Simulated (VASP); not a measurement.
## Si16Ge (a cell with a defect): single point with PBE

Si16Ge (a cell with a defect):

```
Si Ge
1.0
     0.00000    5.43000    5.43000
     5.43000    0.00000    5.43000
     5.43000    5.43000    0.00000
Si Ge
16 1
Direct
  0.99973 0.00047 0.99955
  0.12371 0.12518 0.12355
  0.00488 0.00561 0.49440
  0.12444 0.12444 0.62687
  0.00279 0.49741 0.00261
  0.12373 0.62780 0.12351
  0.00499 0.49522 0.49429
  0.13654 0.62311 0.61720
  0.49448 0.00572 0.00480
  0.62706 0.12447 0.12424
  0.49667 0.00354 0.49648
  0.62238 0.13725 0.62246
  0.49459 0.49533 0.00470
  0.61738 0.62337 0.13635
  0.49975 0.50046 0.49956
  0.62264 0.61813 0.62220
  0.74975 0.75046 0.74956
```

* Program: VASP 6.6.1
* Task: single point
* Functional: PBE
* Potentials or basis: VASP PAW PBE potentials, release 64 (Si, Ge_d)
* Cutoff: 520 eV
* k mesh: 2 × 2 × 2
* Occupations: gaussian, width 0.02 eV
* Spin: no spin polarisation
* Dipole correction: no
* Further INCAR settings: LREAL = Auto; ALGO = Normal; EDIFF = 1e-06; NBANDS = 53

```yaml
Pressure: 6.7 GPa
Largest_force: 0.006 eV/Å
Band_gap_on_the_k_mesh: zero (bands 39 and 40 overlap by 0.34 eV)
```

Forces on the atoms (eV/Å):
```
Si   0.000  0.002 -0.001
Si   0.003  0.000  0.001
Si   0.000  0.000  0.001
Si  -0.004 -0.002  0.004
Si   0.000  0.001  0.001
Si  -0.002  0.000 -0.002
Si   0.000  0.000  0.000
Si   0.002  0.003 -0.001
Si   0.001  0.000  0.000
Si   0.004 -0.002 -0.003
Si   0.000 -0.001  0.000
Si  -0.002 -0.003 -0.001
Si   0.000  0.000  0.000
Si  -0.002  0.003  0.001
Si   0.000  0.002 -0.001
Si   0.002 -0.002  0.002
Ge   0.000 -0.001  0.000
```

Stress tensor (GPa, compression positive):
```
6.82 0.00 0.00
0.00 6.37 0.00
0.00 0.00 6.80
```

Levels at points of the mesh, in eV from the Fermi level:
```csv
k point,band 36,band 37,band 38,band 39,band 40,band 41,band 42,band 43
"(0.00, 0.00, 0.00)",-0.85,-0.80,-0.80,-0.28,-0.28,-0.24,-0.03,0.04
"(0.50, 0.00, 0.00)",-1.54,-1.50,-1.48,-0.34,0.49,0.52,0.85,0.86
"(0.00, 0.50, 0.00)",-1.54,-1.49,-1.48,-0.34,0.49,0.52,0.85,0.86
"(0.00, 0.00, 0.50)",-1.54,-1.50,-1.48,-0.34,0.49,0.52,0.85,0.86
"(0.50, 0.50, 0.50)",-1.54,-1.49,-1.48,-0.34,0.49,0.52,0.85,0.86
"(0.50, 0.50, 0.00)",-2.10,-1.91,-1.32,0.04,0.78,1.00,1.03,1.07
"(0.00, 0.50, 0.50)",-2.10,-1.91,-1.31,0.04,0.78,1.00,1.03,1.07
"(0.50, 0.00, 0.50)",-2.08,-1.95,-1.35,0.06,0.78,1.01,1.01,1.05
```

Wall time 3.4 min on 1 thread of Intel(R) Xeon(R) 6975P-C (Granite Rapids), with other jobs on the host, peak memory 0.49 GiB.

Caveat: the k points lie up to 0.50 Å⁻¹ apart.
